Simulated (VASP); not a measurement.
# CdTe (F-43m) in VASP: a series of runs

The runs below take CdTe through single point, with PBE.

Everything below comes from runs of VASP 6.6.1. Logs are shortened: lines on timing, memory, paths and dates and some standing lists are left out, and cuts for length are marked.

### 1 The cell of the first run

Symmetry: F-43m, No. 216, cubic system. Conventional cell: a = 6.620 Å, b = 6.620 Å, c = 6.620 Å, α = 90.00°, β = 90.00°, γ = 90.00°. Within 3.8 Å of Cd (site symmetry -43m) lie 4 Te at 2.87 Å. Within 3.8 Å of Te (site symmetry -43m) lie 4 Cd at 2.87 Å.

### 2 Single point, PBE, non-collinear spin, zero start, spin-orbit coupling

Contents of INCAR:

```
SYSTEM = CdTe
ALGO     = Normal         ! electronic algorithm
EDIFF    = 1E-6           ! SCF threshold, eV
ENCUT    = 500            ! plane-wave cutoff, eV
GGA      = PE             ! functional
GGA_COMPAT= .FALSE.      
ISIF     = 2              ! what is computed and relaxed
ISMEAR   = 0              ! smearing method
LASPH    = .TRUE.         ! aspherical terms in the spheres
LCHARG   = .FALSE.        ! write CHGCAR
LNONCOLLINEAR= .TRUE.         ! non-collinear magnetism
LORBIT   = 11             ! projections on sites
LORBMOM  = .TRUE.       
LREAL    = .FALSE.        ! projectors in reciprocal space
LSORBIT  = .TRUE.         ! spin-orbit coupling
LWAVE    = .FALSE.        ! write WAVECAR
MAGMOM   = 0 0 0 0 0 0    ! initial moments
NBANDS   = 30             ! bands
NELM     = 200            ! most SCF steps
PREC     = Accurate       ! precision mode
SIGMA    = 0.01           ! smearing width, eV
```

Contents of KPOINTS:

```
k-points
0
G
  10 10 10
  0 0 0
```

Contents of POSCAR:

```
CdTe
1.0
    0.0000000000      3.3100658421      3.3100658421
    3.3100658421      0.0000000000      3.3100658421
    3.3100658421      3.3100658421      0.0000000000
Cd Te
1 1
Direct
    0.0000000000      0.0000000000      0.0000000000
    0.2500000000      0.2500000000      0.2500000000
```

Potentials or basis: VASP PAW PBE potentials, release 64 (Cd, Te).

Launch:

```
$ cat potpaw_PBE.64/Cd/POTCAR potpaw_PBE.64/Te/POTCAR > POTCAR
$ mpirun -np 1 vasp_ncl > vasp.out
```

OUTCAR:

```text
SYSTEM = CdTe
   EDIFF = 1E-6
   ENCUT = 500
   GGA = PE
   ISIF = 2
   ISMEAR = 0
   LASPH = .TRUE.
   LNONCOLLINEAR = .TRUE.
   LORBIT = 11
   LREAL = .FALSE.
   LSORBIT = .TRUE.
   NELM = 200
   PREC = Accurate

 ion  position               nearest neighbor table
   1  0.000  0.000  0.000-   2 2.87   2 2.87   2 2.87   2 2.87
   2  0.250  0.250  0.250-   1 2.87   1 2.87   1 2.87   1 2.87

  LATTYP: Found a face centered cubic cell.
 ALAT       =     6.6201316842

  Lattice vectors:

 A1 = (   0.0000000000,   3.3100658421,   3.3100658421)
 A2 = (   3.3100658421,   0.0000000000,   3.3100658421)
 A3 = (   3.3100658421,   3.3100658421,   0.0000000000)

Analysis of symmetry for initial positions (statically):
=====================================================================
 Subroutine PRICEL returns:
 Original cell was already a primitive cell.

 Routine SETGRP: Setting up the symmetry group for a
 face centered cubic supercell.

 Subroutine GETGRP returns: Found 24 space group operations
 (whereof 24 operations were pure point group operations)
 out of a pool of 48 trial point group operations.

The static configuration has the point symmetry T_d .

Analysis of symmetry for dynamics (positions and initial velocities):
=====================================================================
 Subroutine PRICEL returns:
 Original cell was already a primitive cell.

 Routine SETGRP: Setting up the symmetry group for a
 face centered cubic supercell.

 Subroutine GETGRP returns: Found 24 space group operations
 (whereof 24 operations were pure point group operations)
 out of a pool of 48 trial point group operations.

The dynamic configuration has the point symmetry T_d .

Analysis of structural, dynamic, and magnetic symmetry:
=====================================================================
 Subroutine PRICEL returns:
 Original cell was already a primitive cell.

 Routine SETGRP: Setting up the symmetry group for a
 face centered cubic supercell.

 Subroutine GETGRP returns: Found 24 space group operations
 (whereof 24 operations were pure point group operations)
 out of a pool of 48 trial point group operations.

The overall configuration has the point symmetry T_d .

 Subroutine INISYM returns: Found 24 space group operations
 (whereof 24 operations are pure point group operations),
 and found     1 'primitive' translations

----------------------------------------------------------------------------------------

                                     Primitive cell

  volume of cell :      72.5337

  direct lattice vectors                    reciprocal lattice vectors
     0.000000000  3.310065842  3.310065842    -0.151054397  0.151054397  0.151054397
     3.310065842  0.000000000  3.310065842     0.151054397 -0.151054397  0.151054397
     3.310065842  3.310065842  0.000000000     0.151054397  0.151054397 -0.151054397

  length of vectors
     4.681140006  4.681140006  4.681140006     0.261633890  0.261633890  0.261633890

  position of ions in fractional coordinates (direct lattice)
     0.000000000  0.000000000  0.000000000
     0.250000000  0.250000000  0.250000000

  ion indices of the primitive-cell ions
   primitive index   ion index
                 1           1
                 2           2

----------------------------------------------------------------------------------------

 KPOINTS: k-points

Automatic generation of k-mesh.
 Grid dimensions read from file:
 generate k-points for:   10   10   10

 Generating k-lattice:

  Cartesian coordinates                     Fractional coordinates (reciprocal lattice)
    -0.015105440  0.015105440  0.015105440     0.100000000  0.000000000  0.000000000
[... 100 lines left out ...]

 number of electron      18.0000006 magnetization      -0.0000000     -0.0000000     -0.0000000

 number of electron      18.0000006 magnetization       0.0000000      0.0000000     -0.0000000

 Free energy of the ion-electron system (eV)
  ---------------------------------------------------
  ext. energy  EPLUGINS =         0.00000000
  ---------------------------------------------------
  free energy    TOTEN  =        -4.94041803 eV

  energy without entropy =       -4.94041803  energy(sigma->0) =       -4.94041803

 E-fermi :   2.1422     XC(G=0):  -8.3058

 val. band max:        2.0568733712   @ k =   0.0000   0.0000   0.0000
 cond. band min:       2.3721229847   @ k =   0.0000   0.0000   0.0000
 fundamental gap:      0.3152496135
 Fermi energy:         2.1421811532

 k-point     1 :       0.0000    0.0000    0.0000
  band No.  band energies     occupation
      1      -9.0334      1.00000
      2      -9.0334      1.00000
      3      -6.6232      1.00000
      4      -6.6232      1.00000
      5      -6.6232      1.00000
      6      -6.6232      1.00000
[... 781 lines left out ...]
     29      10.2971      0.00000
     30      10.3374      0.00000

 [... further k-points ...]

------------------------ aborting loop because EDIFF is reached ----------------------------------------

  FORCE on cell =-STRESS in cart. coord.  units (eV):
  Direction    XX          YY          ZZ          XY          YZ          ZX
  --------------------------------------------------------------------------------------
  -------------------------------------------------------------------------------------
  Total        0.0551112      0.0551112      0.0551112      0.0000000      0.0000000     -0.0000000
  in kB        1.2173373      1.2173373      1.2173373      0.0000000      0.0000000     -0.0000000
  external PRESSURE =       1.2173373 kB  Pullay stress =       0.0000000 kB

 VOLUME and BASIS-vectors are now :
 -----------------------------------------------------------------------------
  energy-cutoff  :      500.00
  volume of cell :       72.53
      direct lattice vectors                 reciprocal lattice vectors
     0.000000000  3.310065842  3.310065842    -0.151054397  0.151054397  0.151054397
     3.310065842  0.000000000  3.310065842     0.151054397 -0.151054397  0.151054397
     3.310065842  3.310065842  0.000000000     0.151054397  0.151054397 -0.151054397

 POSITION                                       TOTAL-FORCE (eV/Angst)
 -----------------------------------------------------------------------------------
      0.00000      0.00000      0.00000        -0.000000     -0.000000     -0.000000
      1.65503      1.65503      1.65503         0.000000      0.000000      0.000000
 -----------------------------------------------------------------------------------
    total drift:                               -0.000000     -0.000000     -0.000000

  FREE ENERGIE OF THE ION-ELECTRON SYSTEM (eV)
  ---------------------------------------------------
  free  energy   TOTEN  =        -4.9404180350 eV

  energy  without entropy=       -4.9404180350  energy(sigma->0) =       -4.94041803

 orbital moment (x)

 # of ion     p       d       tot
 ----------------------------------------
  1        -0.000   0.000   0.000
  2         0.000   0.000   0.000
 ----------------------------------------
            0.000   0.000   0.000

 orbital moment (y)

 # of ion     p       d       tot
 ----------------------------------------
  1         0.000  -0.000  -0.000
  2        -0.000  -0.000  -0.000
 ----------------------------------------
           -0.000  -0.000  -0.000

 orbital moment (z)

 # of ion     p       d       tot
 ----------------------------------------
  1         0.000   0.000   0.000
  2         0.000   0.000   0.000
 ----------------------------------------
            0.000   0.000   0.000

 Spin-Orbit-Coupling matrix elements

 Ion:    1  E_soc:     -0.0593191
 l=   1
     0.0000000    -0.0029555    -0.0029555
    -0.0029555     0.0000000    -0.0029555
    -0.0029555    -0.0029555     0.0000000
 l=   2
     0.0000000    -0.0013843     0.0000000    -0.0013843    -0.0055467
    -0.0013843     0.0000000    -0.0041600    -0.0013843    -0.0013867
     0.0000000    -0.0041600     0.0000000    -0.0041600     0.0000000
    -0.0013843    -0.0013843    -0.0041600     0.0000000    -0.0013867
    -0.0055467    -0.0013867     0.0000000    -0.0013867     0.0000000
 l=   3
     0.0000000     0.0000000     0.0000000     0.0000000     0.0000000     0.0000000     0.0000000
     0.0000000     0.0000000     0.0000000     0.0000000     0.0000000     0.0000000     0.0000000
     0.0000000     0.0000000     0.0000000     0.0000000     0.0000000     0.0000000     0.0000000
     0.0000000     0.0000000     0.0000000     0.0000000     0.0000000     0.0000000     0.0000000
     0.0000000     0.0000000     0.0000000     0.0000000     0.0000000     0.0000000     0.0000000
     0.0000000     0.0000000     0.0000000     0.0000000     0.0000000     0.0000000     0.0000000
     0.0000000     0.0000000     0.0000000     0.0000000     0.0000000     0.0000000     0.0000000

 Ion:    2  E_soc:     -0.1986581
 l=   1
     0.0000000    -0.0330451    -0.0330451
    -0.0330451     0.0000000    -0.0330451
    -0.0330451    -0.0330451     0.0000000
 l=   2
     0.0000000    -0.0000272     0.0000000    -0.0000272    -0.0000373
    -0.0000272     0.0000000    -0.0000280    -0.0000272    -0.0000093
     0.0000000    -0.0000280     0.0000000    -0.0000280     0.0000000
    -0.0000272    -0.0000272    -0.0000280     0.0000000    -0.0000093
    -0.0000373    -0.0000093     0.0000000    -0.0000093     0.0000000
 l=   3
     0.0000000     0.0000000     0.0000000     0.0000000     0.0000000     0.0000000     0.0000000
     0.0000000     0.0000000     0.0000000     0.0000000     0.0000000     0.0000000     0.0000000
     0.0000000     0.0000000     0.0000000     0.0000000     0.0000000     0.0000000     0.0000000
     0.0000000     0.0000000     0.0000000     0.0000000     0.0000000     0.0000000     0.0000000
     0.0000000     0.0000000     0.0000000     0.0000000     0.0000000     0.0000000     0.0000000
     0.0000000     0.0000000     0.0000000     0.0000000     0.0000000     0.0000000     0.0000000
     0.0000000     0.0000000     0.0000000     0.0000000     0.0000000     0.0000000     0.0000000

 total charge

# of ion       s       p       d       tot
------------------------------------------
    1        0.464   0.283   9.532  10.280
    2        1.354   2.031   0.018   3.402
--------------------------------------------------
tot          1.818   2.314   9.550  13.682

 magnetization (x)

# of ion       s       p       d       tot
------------------------------------------
    1        0.000  -0.000   0.000   0.000
    2        0.000   0.000   0.000   0.000
--------------------------------------------------
tot          0.000  -0.000   0.000   0.000

 magnetization (y)

# of ion       s       p       d       tot
------------------------------------------
    1        0.000   0.000   0.000   0.000
    2        0.000  -0.000   0.000  -0.000
--------------------------------------------------
tot          0.000  -0.000   0.000  -0.000

 magnetization (z)

# of ion       s       p       d       tot
------------------------------------------
    1       -0.000   0.000   0.000   0.000
    2        0.000   0.000   0.000   0.000
--------------------------------------------------
tot         -0.000   0.000   0.000   0.000
```

Run time: 8 min. Hardware: 1 thread of Oxide Virtual Turin-like, shared host; peak memory 0.49 GiB.

What came out:

```yaml
Free_energy: -4.9404 eV
Pressure: 0.1 GPa
Net_moment: 0.00 μB per cell
Valence_electrons_inside_the_program's_atomic_spheres: Cd 10.28; Te 3.40
```

Moments on the atoms (μB; x, y, z):
```
Cd  0.00 0.00 0.00
Te  0.00 0.00 0.00
```

(Continued in part 2 of 2.)
